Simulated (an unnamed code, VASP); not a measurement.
**Two plane-wave programs on Ti3O**

```
Ti O
1.0
    -1.67107    1.67107    5.08242
     1.67107   -1.67107    5.08242
     1.67107    1.67107   -5.08242
Ti O
3 1
Direct
  0.50000 0.50000 0.00000
  0.25000 0.75000 0.50000
  0.75000 0.25000 0.50000
  0.00000 0.00000 0.00000
```

Alike in both runs: functional PBE; k mesh 18 × 18 × 18; occupations gaussian, width 0.1 eV; no spin polarisation.

The unnamed code relaxed the structure, and its values are those at the end. VASP's run is a single point on that final structure, the one shown.

|  | VASP | unnamed code |
| --- | --- | --- |
| version | VASP 6.6.1 | unnamed code |
| potentials or method | VASP PAW PBE potentials, release 64 (Ti_sv, O), cutoff 520 eV | scalar-relativistic, plane waves, PAW |
| valence electrons in the cell | 42 | 42 |

|  | VASP | unnamed code | unnamed code less VASP |
| --- | --- | --- | --- |
| gap on the k mesh at the Fermi level (eV) | none | none | - |
| pressure (GPa) | 0.0 | 0.0 | -0.02 |

A gap of «none» marks a metal or a gap that the smearing closes.

Cost of the runs:

- unnamed code: 21 min of wall time on 1 thread of an Arm Neoverse N1, started by `dft run input.yaml --threads 1 --pin off --max-ram 2560MiB --backend cpu --events-out ev --progress --plain --runs-dir out`.

Each time is that of a single run on a host shared with other jobs, which can slow it. The unnamed code's time covers its whole relaxation, of 15 steps. The unnamed code was a development build. These times show the scale of the cost.
